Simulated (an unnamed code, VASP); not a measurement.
Two plane-wave programs on As

```xyz
4
Lattice="3.6083 0.0000 0.0000 -1.8041 3.1249 0.0000 0.0000 0.0000 12.0292" Properties=species:S:1:pos:R:3 pbc="T T T"
As    0.0000    0.0000    9.6193
As    0.0000    0.0000    2.4099
As    0.0000    2.0832    8.2288
As    1.8041    1.0416    3.8004
```

Alike in both runs: functional PBE; k mesh 12 × 12 × 4; occupations gaussian, width 0.02 eV; no spin polarisation.

The unnamed code relaxed the structure, and its values are those at the end. VASP's run is a single point on that final structure, the one shown.

|  | VASP | unnamed code |
| --- | --- | --- |
| version | VASP 6.6.1 | unnamed code |
| potentials or method | VASP PAW PBE potentials, release 64 (As_d) | scalar-relativistic, plane waves, PAW |
| plane-wave cutoff (eV) | 510 | 420 |
| valence electrons in the cell | 60 | 60 |

```tsv
	VASP	unnamed code	unnamed code less VASP
gap on the k mesh at the Fermi level (eV)	1.33	1.34	+0.011
least direct gap on the mesh (eV)	1.71	1.73	+0.019
pressure (GPa)	0.1	0.0	-0.08
rms of the force components (eV/Å)	0.012	0.002	-0.0094
```

The functional is the same, so the differences come from potentials, cutoffs and numerics.

How long it took:

|  | unnamed code | VASP |
| --- | --- | --- |
| wall time | 47 s | not given |
| run on | 1 thread | 1 core |
| processor | Arm Neoverse V1 | AMD EPYC 7R13 (Zen 3) |
| launch command | `dft run input.yaml --threads 1 --pin off --max-ram 2560MiB --backend cpu --events-out ev --progress --plain --runs-dir out` | `mpirun -np 1 vasp_std > vasp.out` |

Each time is that of a single run on a shared host, so it is rough. The unnamed code's time covers its whole relaxation, of 2 steps. The unnamed code was a development build. These times show the scale of the cost.
